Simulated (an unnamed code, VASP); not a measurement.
**Two plane-wave programs on Pd**

```
Pd
1.0
     0.00000    1.94000    1.94000
     1.94000    0.00000    1.94000
     1.94000    1.94000    0.00000
Pd
1
Direct
  0.00000 0.00000 0.00000
```

Alike in both runs: task relaxation of cell and atoms; functional LDA; k mesh 18 × 18 × 18; occupations gaussian, width 0.1 eV; no spin polarisation.

|  | VASP | unnamed code |
| --- | --- | --- |
| version | VASP 6.6.1 | unnamed code |
| potentials or method | VASP PAW LDA potentials, release 64 (Pd) | scalar-relativistic, plane waves, PAW |
| plane-wave cutoff (eV) | 500 | 420 |
| valence electrons in the cell | 10 | 18 |

|  | VASP | unnamed code | unnamed code less VASP |
| --- | --- | --- | --- |
| gap on the k mesh at the Fermi level, each at its own relaxed structure (eV) | none | none | - |
| relaxed volume (Å³/atom) | 14.16 | 14.14 | -0.021 |
| relaxed length of the cell vector where the two differ most in proportion (Å) | 2.716 | 2.714 | -0.0013 |

The unnamed code warns that its potentials were made for another functional, while VASP's fit it. LDA's correlation is that of Perdew and Zunger in VASP and of Perdew and Wang (1992) in the unnamed code. A gap of «none» marks a metal or a gap that the smearing closes. VASP's potentials hold 10 valence electrons a cell and the unnamed code's 18, so a difference there can come from the potentials and not from the codes.

Run times:

|  | VASP | unnamed code |
| --- | --- | --- |
| wall time | not given | 2.7 s |
| run on | 1 core | 6 threads |
| processor | Intel Xeon 8259CL | Arm Neoverse V2 |
| launch command | `mpirun -np 1 vasp_std > vasp.out` | `dft run input.yaml --threads 6 --pin off --max-ram 17408MiB --backend cpu --events-out ev --progress --plain --runs-dir out` |

Each run was timed once on a shared host, so it is rough. The unnamed code's time covers its whole relaxation, of 6 steps. The unnamed code was a development build. These times show the scale of the cost.
